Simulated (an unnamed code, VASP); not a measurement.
## SbBr in VASP and in the unnamed code

The input INCAR:

```
SYSTEM = SbBr
PREC = Accurate
ENCUT = 600
EDIFF = 1E-7
ISMEAR = 0
SIGMA = 0.1
LREAL = .False.
LASPH = .True.
NELM = 60
ALGO = Normal
ISIF = 3
LWAVE = .False.
LCHARG = .False.
GGA = PE
IBRION = 2
NSW = 100
EDIFFG = -0.01
```

Contents of KPOINTS:

```
regular mesh
0
Gamma
  10 10 10
  0 0 0
```

POSCAR

```
SbBr
1.0
    4.7175902449      0.0000000000      0.0000000000
    0.0000000000      4.7175902449      0.0000000000
    0.0000000000      0.0000000000      5.0292917157
Sb Br
2 2
Direct
    0.0000000000      0.5000000000      0.4270929102
    0.5000000000      0.0000000000      0.5729070898
    0.0000000000      0.0000000000      0.0000000000
    0.5000000000      0.5000000000      0.0000000000
```

Input for the unnamed code:

```yaml
crystal:
  lattice:
    - [4.7175902449, 0.0, 0.0]
    - [0.0, 4.7175902449, 0.0]
    - [0.0, 0.0, 5.0292917157]
  atoms:
    - { symbol: Sb, position: [0.0, 0.5, 0.4270929102] }
    - { symbol: Sb, position: [0.5, 0.0, 0.5729070898] }
    - { symbol: Br, position: [0.0, 0.0, 0.0] }
    - { symbol: Br, position: [0.5, 0.5, 0.0] }
basis:
  ecutwfc: 420
kpoints:
  mp_grid: { grid: [10, 10, 10] }
hamiltonian:
  xc: pbe
scf:
  occupations: { method: gaussian, width: 0.1 }
output:
  forces: true
  stress: true
  eigenvalues: true
relax:
  adjacent_minimum: "off"
  f_tol: 0.01
  max_steps: 80
  cell: { stress_tol: 0.05 }
```

Alike in both runs: task relaxation of cell and atoms; functional PBE; k mesh 10 × 10 × 10; occupations gaussian, width 0.1 eV; no spin polarisation.

```csv
,VASP,unnamed code
version,VASP 6.6.1,unnamed code
potentials or method,"VASP PAW PBE potentials, release 64 (Sb, Br)","scalar-relativistic, plane waves, PAW"
plane-wave cutoff (eV),600,420
valence electrons in the cell,24,44
```

```tsv
	VASP	unnamed code	unnamed code less VASP
gap on the k mesh at the Fermi level, each at its own relaxed structure (eV)	none	none	-
relaxed volume (Å³/atom)	27.38	27.46	+0.084
relaxed length of the cell vector where the two differ most in proportion (Å)	4.958	4.968	+0.0096
```

A gap of «none» marks a metal or a gap that the smearing closes. VASP's potentials hold 24 valence electrons a cell and the unnamed code's 44, so a difference there can come from the potentials and not from the codes.

Spin-orbit coupling is off throughout.

Run times:

- unnamed code: 118 s of wall time on 1 thread of an Intel Xeon Platinum 8488C (Sapphire Rapids), started by `dft run input.yaml --threads 1 --pin off --max-ram 2560MiB --backend cpu --events-out ev --progress --plain --runs-dir out`.

Each run was timed once on a host shared with other jobs, which can slow it. The unnamed code's time covers its whole relaxation, of 6 steps. The unnamed code was a development build.
